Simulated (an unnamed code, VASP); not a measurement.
**Y2C in VASP and in the unnamed code**

```
Y C
1.0
     1.81242    1.04640    5.98800
    -1.81242    1.04640    5.98800
     0.00000   -2.09280    5.98800
Y C
2 1
Direct
  0.27083 0.27083 0.22083
  0.74207 0.74207 0.74207
  0.98710 0.98710 0.03710
```

Change from the starting cell: shortest bond scaled by 1.1, PAW files.

Alike in both runs: task electric field gradients; functional LDA; k mesh 10 × 10 × 10; occupations fermi-dirac, width 0.05 eV; no spin polarisation.

|  | VASP | unnamed code |
| --- | --- | --- |
| version | VASP 6.6.1 | unnamed code |
| potentials or method | VASP PAW LDA potentials, release 64 (Y_sv, C) | PAW with the unnamed code's default frozen-core files, scalar-relativistic |
| plane-wave cutoff (eV) | 520 | 420 |
| valence electrons in the cell | 26 | 26 |

```tsv
	VASP	unnamed code	unnamed code less VASP
pressure (GPa)	-5.6	-5.7	-0.01
traceless stress, the component that is largest in VASP (GPa)	-0.62	-0.61	+0.005
rms of the force components (eV/Å)	0.548	0.552	+0.0045
size of Vzz on the site where it differs most (V/Å²)	38.2	41.5	+3.28
```

LDA's correlation is that of Perdew and Zunger in VASP and of Perdew and Wang (1992) in the unnamed code. Atom by atom the forces differ by 0.006 eV/Å (rms over components).

How long it took:

|  | VASP | unnamed code |
| --- | --- | --- |
| wall time | not given | 30 s |
| run on | 1 core | 1 thread |
| processor | AMD EPYC 9R45 (Zen 5) | Arm Neoverse V2 |
| launch command | `mpirun -np 1 vasp_std > vasp.out` | `dft run input.yaml --threads 1 --pin off --max-ram 3072MiB --backend cpu --events-out ev --progress --plain --runs-dir out` |

Each time is that of a single run on a shared host, so it is rough. A time includes anything else that the run computed. The unnamed code was a development build. These times show the scale of the cost.
